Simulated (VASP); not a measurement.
Wanted: the native input for a VASP 6.6.1 run.

```yaml
Task: single point
Functional: PBE
Potentials_or_basis: VASP PAW PBE potentials, release 64 (C)
Cutoff: 600 eV
k_mesh: 16 × 16 × 16
Occupations: gaussian, width 0.05 eV
Spin: no spin polarisation
Dipole_correction: no
Further_INCAR_settings: ALGO = Normal; EDIFF = 1e-06; NBANDS = 8
```

The structure of C lies in POSCAR:

```
C
1.0
   -1.1840705551      1.1840705551      1.1840705551
    1.1840705551     -1.1840705551      1.1840705551
    1.1840705551      1.1840705551     -1.1840705551
C
1
Direct
    0.0000000000      0.0000000000      0.0000000000
```

These files were run (other wordings do the same):

INCAR

```
PREC = Accurate ; ENCUT = 600
EDIFF = 1E-6 ; ISMEAR = 0
SIGMA = 0.05 ; LREAL = F
LASPH = T ; NELM = 120
ALGO = Normal ; ISIF = 2
LWAVE = F ; LCHARG = F
GGA = PE ; NBANDS = 8
GGA_COMPAT = F
```

KPOINTS

```
regular mesh
0
Gamma
  16 16 16
```

Potentials or basis: VASP PAW PBE potentials, release 64 (C).

Command:

```console
$ cat potpaw_PBE.64/C/POTCAR > POTCAR
$ mpirun -np 1 vasp_std > vasp.out
```

Results of the run:

| Property | Result |
| --- | --- |
| Pressure | -0.2 GPa |
| Band gap on the k mesh | zero (band 2 reaches 17.71 eV, above the bottom of band 3 at 3.66 eV) |

Run time: 4.7 s on 1 thread of AMD EPYC 7R43 64-Core Processor (Zen 3), with other jobs on the host, peak memory 0.08 GiB.
